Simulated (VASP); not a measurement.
Write the native input for VASP 6.6.1 that does the following.

```yaml
Task: single point
Functional: PBE
Potentials_or_basis: VASP PAW PBE potentials, release 64 (Ga_d, Si)
Cutoff: 500 eV
k_mesh: 6 × 6 × 2
Occupations: gaussian, width 0.1 eV
Spin: no spin polarisation
Dipole_correction: no
Further_INCAR_settings: ALGO = Normal; EDIFF = 1e-06; NBANDS = 30
```

The structure of GaSi2 lies in POSCAR:

```
GaSi2
1.0
    3.6586037946      0.0000000000      0.0000000000
   -1.8293018973      3.1684438285      0.0000000000
    0.0000000000      0.0000000000      9.5858639533
Ga Si
2 4
Direct
    0.3333333333      0.6666666667      0.3764482061
    0.6666666667      0.3333333333      0.8764482061
    0.3333333333      0.6666666667      0.0653541444
    0.6666666667      0.3333333333      0.5653541444
    0.0000000000      0.0000000000      0.1831976495
    0.0000000000      0.0000000000      0.6831976495
```

The input as run:

INCAR

```
  ALGO = Normal
  EDIFF = 1E-6
  ENCUT = 500
  GGA = PE
  GGA_COMPAT = False
  ISIF = 2
  ISMEAR = 0
  LASPH = True
  LCHARG = False
  LREAL = False
  LWAVE = False
  NBANDS = 30
  NELM = 120
  PREC = Accurate
  SIGMA = 0.1
```

KPOINTS

```
k-points
0
Gamma
  6 6 2
```

Potentials or basis: VASP PAW PBE potentials, release 64 (Ga_d, Si).

Run with:

```sh
$ cat potpaw_PBE.64/Ga_d/POTCAR potpaw_PBE.64/Si/POTCAR > POTCAR
$ mpirun -np 1 vasp_std > vasp.out
```

Results of the run:

```yaml
Pressure: 0.2 GPa
Largest_force: 0.029 eV/Å
Band_gap_on_the_k_mesh: zero (bands 21 and 22 overlap by 5.41 eV)
```

Wall time 53 s on 1 thread of Intel Xeon 8481C (shared host), peak memory 0.22 GiB.
